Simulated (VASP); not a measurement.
Runs of VASP 6.6.1 on HfGe. The structure is that of space group P4/mmm (No. 123), or close to it. The cells are those of the table. 

| level | cell | k mesh | grid for exact exchange (PRECFOCK) | share of exact exchange | screening parameter | gap on the mesh (eV) | pressure (GPa) |
| --- | --- | --- | --- | --- | --- | --- | --- |
| PBE-based screened hybrid | a = 3.765, b = 3.765, c = 3.193 Å, 2 atoms | 4 × 4 × 4 | Normal | 0.25 | 0.3 1/Å | none | (a) |
| PBE | a = 3.241, b = 3.241, c = 4.136 Å, 2 atoms | 8 × 8 × 7 | - | - | - | none | 56.5 |
| PBE | a = 3.198, b = 3.198, c = 4.081 Å, 2 atoms | 8 × 8 × 7 | - | - | - | none | 66.3 |
| HSE06 | a = 3.757, b = 3.757, c = 3.243 Å, 2 atoms | 4 × 4 × 4 | Normal | - | 0.2079 1/Å | none | -0.9 |
| PBE | a = 3.176, b = 3.176, c = 4.053 Å, 2 atoms | 8 × 8 × 7 | - | - | - | none | 71.8 |
| PBE0 | a = 3.691, b = 3.691, c = 4.214 Å, 2 atoms | 4 × 4 × 4 | Normal | - | - | none | -0.7 |
| PBE | a = 3.220, b = 3.220, c = 4.108 Å, 2 atoms | 8 × 8 × 7 | - | - | - | none | (b) |
| PBE | a = 3.154, b = 3.154, c = 4.025 Å, 2 atoms | 8 × 8 × 7 | - | - | - | none | (c) |
| PBEsol-based global hybrid | a = 3.720, b = 3.720, c = 3.228 Å, 2 atoms | 4 × 4 × 4 | Normal | 0.25 | - | none | -1.1 |
| PBE | a = 3.262, b = 3.262, c = 4.162 Å, 2 atoms | 8 × 8 × 7 | - | - | - | none | 51.9 |

Alike in all rows: task single point; potentials or basis VASP PAW PBE potentials, release 64 (Hf_pv, Ge_d); no spin polarisation; cutoff (eV) 520; smearing fermi-dirac 0.05 eV.

**Question.** Estimate the missing entries.

**Answer.** (a) -0.8; (b) 61.3; (c) 77.8.

Caveats: some runs use coarse meshes; spin-orbit coupling is left out, which moves the levels of the heavy elements; the PAW data sets were made with another functional, which shifts forces and pressure a little (some runs); forces of over 1 eV/Å act on the atoms, so gaps and moduli don't describe the material at rest (some runs).

A k mesh can miss the band edges, and the runs leave out spin-orbit coupling on Ge, Hf.

A gap of «none» marks levels without a gap at the run's occupations.

Cost: 10 timed runs behind this (inputs of 2 atoms) took 12 s to 49 min of wall time each (median 32 s), on one MPI rank of various AMD EPYC and Intel Xeon processors. Of these: PBE single point (6 runs), 12 to 48 s each; PBE0 single point, 17 min; HSE06 single point, 49 min. Launch command: `mpirun -np 1 vasp_std > vasp.out`. The times give a sense of scale, and aren't a controlled comparison. The hosts were shared with other jobs, which can slow a run.
